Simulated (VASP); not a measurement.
# SiC5 (Fmmm) in VASP: single point with PBE

Aim: the single point of SiC5 with PBE.

Program: VASP 6.6.1. These are calculated values, not measurements. Logs are shortened: lines on timing, memory, paths and dates and some standing lists are left out, and cuts for length are marked.

## (1) The cell of the first run

It takes space group Fmmm (No. 69, orthorhombic). Conventional cell: a = 6.045 Å, b = 6.377 Å, c = 7.048 Å, α = 90.00°, β = 90.00°, γ = 90.00°. Si (site symmetry mmm) has 4 C at 1.83 Å within 2.4 Å. Within 1.8 Å of C (site symmetry mmm) lie 4 C at 1.36 to 1.70 Å. Within 2.3 Å of C (site symmetry mm2) lie 3 C at 1.70 to 2.17 Å and 1 Si at 1.83 Å. Within 1.9 Å of C (site symmetry m2m) lie 1 C at 1.36 Å and 1 Si at 1.83 Å.

The cell was generated, and may not be a known phase.

## (2) Single point, PBE

The input, INCAR:

```
SYSTEM = SiC5
  PREC = Accurate
  ENCUT = 600
  EDIFF = 1E-6
  ISMEAR = 0
  SIGMA = 0.2
  LREAL = .FALSE.
  LASPH = .TRUE.
  NELM = 120
  ALGO = Normal
  ISIF = 2
  LWAVE = .FALSE.
  LCHARG = .TRUE.
  GGA = PE
  LELF = .TRUE.
  LVHAR = .TRUE.
  NBANDS = 21
  GGA_COMPAT = .FALSE.
```

The input, KPOINTS:

```
regular mesh
0
G
  4 4 4
  0 0 0
```

The input, POSCAR:

```
SiC5
1.0
    0.0000000000      3.1883447484      3.5240984925
    3.0226539473      0.0000000000      3.5240984925
    3.0226539473      3.1883447484      0.0000000000
Si C
1 5
Direct
    0.0000000000      0.0000000000      0.0000000000
    0.5000000000      0.5000000000      0.5000000000
    0.7405060280      0.7405060280      0.2594939720
    0.2594939720      0.2594939720      0.7405060280
    0.7134572233      0.2865427767      0.7134572233
    0.2865427767      0.7134572233      0.2865427767
```

Potentials or basis: VASP PAW PBE potentials, release 64 (Si, C).

Started as:

```console
> cat potpaw_PBE.64/Si/POTCAR potpaw_PBE.64/C/POTCAR > POTCAR
> mpirun -np 1 vasp_std > vasp.out
```

OUTCAR:

```text
SYSTEM = SiC5
   PREC = Accurate
   ENCUT = 600
   EDIFF = 1E-6
   ISMEAR = 0
   LREAL = .FALSE.
   LASPH = .TRUE.
   NELM = 120
   ISIF = 2
   GGA = PE

 ion  position               nearest neighbor table
   1  0.000  0.000  0.000-   5 1.83   6 1.83   3 1.83   4 1.83
   2  0.500  0.500  0.500-   5 1.36   6 1.36   3 1.70   4 1.70
   3  0.741  0.741  0.259-   2 1.70   1 1.83
   4  0.259  0.259  0.741-   2 1.70   1 1.83
   5  0.713  0.287  0.713-   2 1.36   1 1.83
   6  0.287  0.713  0.287-   2 1.36   1 1.83

  LATTYP: Found a face centered orthorhombic cell.
 ALAT       =     6.0453078946
 B/A-ratio  =     1.0548163316
 C/A-ratio  =     1.1658954528

  Lattice vectors:

 A1 = (   0.0000000000,   3.1883447484,   3.5240984925)
 A2 = (   3.0226539473,   0.0000000000,   3.5240984925)
 A3 = (   3.0226539473,   3.1883447484,   0.0000000000)

Analysis of symmetry for initial positions (statically):
=====================================================================
 Subroutine PRICEL returns:
 Original cell was already a primitive cell.

 Routine SETGRP: Setting up the symmetry group for a
 face centered orthorhombic supercell.

 Subroutine GETGRP returns: Found  8 space group operations
 (whereof  8 operations were pure point group operations)
 out of a pool of  8 trial point group operations.

The static configuration has the point symmetry D_2h.

Analysis of symmetry for dynamics (positions and initial velocities):
=====================================================================
 Subroutine PRICEL returns:
 Original cell was already a primitive cell.

 Routine SETGRP: Setting up the symmetry group for a
 face centered orthorhombic supercell.

 Subroutine GETGRP returns: Found  8 space group operations
 (whereof  8 operations were pure point group operations)
 out of a pool of  8 trial point group operations.

The dynamic configuration has the point symmetry D_2h.

 Subroutine INISYM returns: Found  8 space group operations
 (whereof  8 operations are pure point group operations),
 and found     1 'primitive' translations

----------------------------------------------------------------------------------------

                                     Primitive cell

  volume of cell :      67.9253

  direct lattice vectors                    reciprocal lattice vectors
     0.000000000  3.188344748  3.524098492    -0.165417547  0.156821184  0.141880257
     3.022653947  0.000000000  3.524098492     0.165417547 -0.156821184  0.141880257
     3.022653947  3.188344748  0.000000000     0.165417547  0.156821184 -0.141880257

  length of vectors
     4.752348095  4.642812410  4.393401771     0.268488093  0.268488093  0.268488093

  position of ions in fractional coordinates (direct lattice)
     0.000000000  0.000000000  0.000000000
     0.500000000  0.500000000  0.500000000
     0.740506028  0.740506028  0.259493972
     0.259493972  0.259493972  0.740506028
     0.713457223  0.286542777  0.713457223
     0.286542777  0.713457223  0.286542777

  ion indices of the primitive-cell ions
   primitive index   ion index
                 1           1
                 2           2
                 3           3
                 4           4
                 5           5
                 6           6

----------------------------------------------------------------------------------------

 KPOINTS: regular mesh

Automatic generation of k-mesh.
 Grid dimensions read from file:
 generate k-points for:    4    4    4

 Generating k-lattice:

  Cartesian coordinates                     Fractional coordinates (reciprocal lattice)
    -0.041354387  0.039205296  0.035470064     0.250000000  0.000000000  0.000000000
     0.041354387 -0.039205296  0.035470064    -0.000000000  0.250000000 -0.000000000
     0.041354387  0.039205296 -0.035470064     0.000000000 -0.000000000  0.250000000

  Length of vectors
     0.067122023  0.067122023  0.067122023

  Shift w.r.t. Gamma in fractional coordinates (k-lattice)
     0.000000000  0.000000000  0.000000000

 Subroutine IBZKPT returns following result:
 ===========================================

 Found     18 irreducible k-points:

 Following reciprocal coordinates:
            Coordinates               Weight
  0.000000  0.000000  0.000000      1.000000
  0.250000  0.000000  0.000000      8.000000
  0.500000  0.000000  0.000000      4.000000
  0.250000  0.250000  0.000000      2.000000
  0.500000  0.250000  0.000000      8.000000
 -0.250000  0.250000  0.000000      4.000000
[... 10 lines left out ...]
 -0.250000  0.250000  0.500000      2.000000
  0.000000  0.500000  0.500000      1.000000
   k-points           NKPTS =     18   k-points in BZ     NKDIM =     18   number of bands    NBANDS=     21
   number of dos      NEDOS =    301   number of ions     NIONS =      6
   total plane-waves  NPLWV =  57600
   dimension x,y,z NGX =    40 NGY =   40 NGZ =   36
   dimension x,y,z NGXF=    80 NGYF=   80 NGZF=   72
   ions per type =               1   5
   NGX,Y,Z   is equivalent  to a cutoff of  13.99, 14.32, 13.62 a.u.
   NGXF,Y,Z  is equivalent  to a cutoff of  27.99, 28.65, 27.24 a.u.
 SYSTEM =  SiC5
   PREC   = accura    normal or accurate (medium, high low for compatibility)
   ISTART =      0    job   : 0-new  1-cont  2-samecut
   ICHARG =      2    charge: 1-file 2-atom 10-const
   ISPIN  =      1    spin polarized calculation?
   LNONCOLLINEAR =      F non collinear calculations
   LSORBIT =      F    spin-orbit coupling
   LASPH  =      T    aspherical Exc in radial PAW
   ENCUT  =  600.0 eV  44.10 Ry    6.64 a.u.   9.49  9.27  8.77*2*pi/ulx,y,z
   NELM   =    120;   NELMIN=  2; NELMDL= -5     # of ELM steps
   EDIFF  = 0.1E-05   stopping-criterion for ELM
   LREAL  =      F    real-space projection
[... 7 lines left out ...]
   TEBEG  =    0.0;   TEEND  =   0.0 temperature during run
   PSTRESS=    0.0 pullay stress
   NELECT =      24.0000    total number of electrons
   NUPDOWN=      -1.0000    fix difference up-down
   EMIN   =  10.00;   EMAX   =-10.00  energy-range for DOS
   EFERMI =   0.00;   METHOD = LEGACY
   ISMEAR =     0;   SIGMA  =   0.20  broadening in eV -4-tet -1-fermi 0-gaus
   EFERMI_NEDOS =   21; number of points for ismear=-14 and -15
   IALGO  =     38    algorithm
   IMIX   =      4    mixing-type and parameters
     AMIX     =   0.40;   BMIX     =  1.00
     AMIX_MAG =   1.60;   BMIX_MAG =  1.00
  volume/ion in A,a.u.               =      11.32        76.40
  Fermi-wavevector in a.u.,A,eV,Ry     =   1.157359  2.187091 18.224722  1.339479
  Thomas-Fermi vector in A             =   2.293971
   LORBIT       =      0    0 simple, 1 ext, 2 COOP (PROOUT), +10 PAW based schemes
   GGA     = PE    functional components
   LHFCALC =     F    Hartree Fock is set to
   AEXX    =    0.0000 exact exchange contribution
   IVDW    =     0    specifies the selected vdW correction
   LEPSILON=     F    determine dielectric tensor
   LRPA    =     F    only Hartree local field effects (RPA)
 non-spin polarized calculation
 Gauss-broadening in eV      SIGMA  =   0.20
  energy-cutoff  :      600.00
  volume of cell :       67.93
 maximum number of plane-waves:      2280
 NGX is ok and might be reduce to    40

 number of electron      24.0000000 magnetization

 Free energy of the ion-electron system (eV)
  ---------------------------------------------------
  ext. energy  EPLUGINS =         0.00000000
  ---------------------------------------------------
  free energy    TOTEN  =       -36.04152499 eV

  energy without entropy =      -35.99957442  energy(sigma->0) =      -36.02054970

 E-fermi :   4.3276     XC(G=0): -10.1688

 val. band max:        4.3051646510   @ k =   0.5000   0.0000   0.5000
 cond. band min:       4.3622402187   @ k =   0.2500   0.0000   0.0000
 fundamental gap:      0.0570755677
 Fermi energy:         4.3275962762

 k-point     1 :       0.0000    0.0000    0.0000
  band No.  band energies     occupation
      1     -13.4339      2.00000
      2      -8.5059      2.00000
      3      -7.4757      2.00000
      4      -6.7397      2.00000
      5      -3.1084      2.00000
      6      -2.6943      2.00000
[... 13 lines left out ...]
     20      11.6526      0.00000
     21      12.3463      0.00000

 k-point     2 :       0.2500    0.0000    0.0000
  band No.  band energies     occupation
      1     -13.2387      2.00000
      2      -9.1221      2.00000
      3      -7.5888      2.00000
      4      -6.0384      2.00000
      5      -4.3302      2.00000
      6      -3.3782      2.00000
[... 13 lines left out ...]
     20      11.5686      0.00000
     21      12.7857      0.00000

 k-point     3 :       0.5000    0.0000    0.0000
  band No.  band energies     occupation
      1     -13.0044      2.00000
      2      -9.6657      2.00000
      3      -7.6046      2.00000
      4      -5.1553      2.00000
      5      -5.1402      2.00000
      6      -4.0578      2.00000
[... 13 lines left out ...]
     20      12.0119      0.00000
     21      13.5234      0.00000
[... 313 lines left out ...]
 k-point    17 :      -0.2500    0.2500    0.5000
  band No.  band energies     occupation
      1     -12.9027      2.00000
      2      -9.1145      2.00000
      3      -8.5594      2.00000
      4      -5.6245      2.00000
      5      -4.8401      2.00000
      6      -2.8311      2.00000
[... 13 lines left out ...]
     20      12.4441      0.00000
     21      14.2424      0.00000

 k-point    18 :       0.0000    0.5000    0.5000
  band No.  band energies     occupation
      1     -12.9876      2.00000
      2      -8.9102      2.00000
      3      -7.5591      2.00000
      4      -7.3581      2.00000
      5      -3.0314      2.00000
      6      -2.8381      2.00000
[... 13 lines left out ...]
     20      12.1061      0.00000
     21      12.8710      0.00000

------------------------ aborting loop because EDIFF is reached ----------------------------------------

  FORCE on cell =-STRESS in cart. coord.  units (eV):
  Direction    XX          YY          ZZ          XY          YZ          ZX
  --------------------------------------------------------------------------------------
  -------------------------------------------------------------------------------------
  Total       -0.1269022     -0.2234104      0.0356353      0.0000000      0.0000000      0.0000000
  in kB       -2.9932848     -5.2696553      0.8405413      0.0000000      0.0000000      0.0000000
  external PRESSURE =      -2.4741329 kB  Pullay stress =       0.0000000 kB

 VOLUME and BASIS-vectors are now :
 -----------------------------------------------------------------------------
  energy-cutoff  :      600.00
  volume of cell :       67.93
      direct lattice vectors                 reciprocal lattice vectors
     0.000000000  3.188344748  3.524098492    -0.165417547  0.156821184  0.141880257
     3.022653947  0.000000000  3.524098492     0.165417547 -0.156821184  0.141880257
     3.022653947  3.188344748  0.000000000     0.165417547  0.156821184 -0.141880257

 POSITION                                       TOTAL-FORCE (eV/Angst)
 -----------------------------------------------------------------------------------
      0.00000      0.00000      0.00000         0.000000      0.000000      0.000000
      3.02265      3.18834      3.52410         0.000000      0.000000      0.000000
      3.02265      3.18834      5.21923         0.000000      0.000000     -0.006292
      3.02265      3.18834      1.82896         0.000000      0.000000      0.006292
      3.02265      4.54950      3.52410         0.000000      0.096884      0.000000
      3.02265      1.82719      3.52410         0.000000     -0.096884      0.000000
 -----------------------------------------------------------------------------------
    total drift:                               -0.000000     -0.000000     -0.000000

  FREE ENERGIE OF THE ION-ELECTRON SYSTEM (eV)
  ---------------------------------------------------
  free  energy   TOTEN  =       -36.0415249902 eV

  energy  without entropy=      -35.9995744187  energy(sigma->0) =      -36.02054970
```

Wall time 37 s (1 thread of Intel Xeon (Emerald Rapids), shared host); peak memory 0.22 GiB.

What came out:

```yaml
Free_energy: -36.0415 eV
Pressure: -0.2 GPa
Largest_force: 0.097 eV/Å
Band_gap_on_the_k_mesh: zero (bands 12 and 13 overlap by 1.87 eV)
```

Forces in eV/Å, atoms in the order of the input:
```
Si   0.000  0.000  0.000
C    0.000  0.000  0.000
C    0.000  0.000 -0.006
C    0.000  0.000  0.006
C    0.000  0.097  0.000
C    0.000 -0.097  0.000
```

Levels at points of the mesh, in eV from the Fermi level:
```
           k point  band 9  band 10  band 11  band 12  band 13  band 14  band 15  band 16
(0.00, 0.00, 0.00)   -4.61    -2.25    -1.96    -0.69     0.20     1.53     3.04     3.21
(0.50, 0.00, 0.00)   -3.01    -2.50    -1.21    -0.42     0.14     0.30     2.60     3.54
(0.50, 0.50, 0.00)   -2.71    -1.54    -1.35    -1.34     0.58     0.75     0.83     1.44
(0.50, 0.00, 0.50)   -2.77    -1.52    -1.17    -0.45    -0.02     0.55     0.87     1.90
(0.00, 0.50, 0.50)   -5.37    -0.03     0.45     0.69     1.16     1.84     2.41     3.49
```

Caveat: the k points lie up to 0.42 Å⁻¹ apart, too coarse for converged energies and pressures of a metal.

The gap in the log of VASP goes by the Fermi energy; the results here count the filled bands.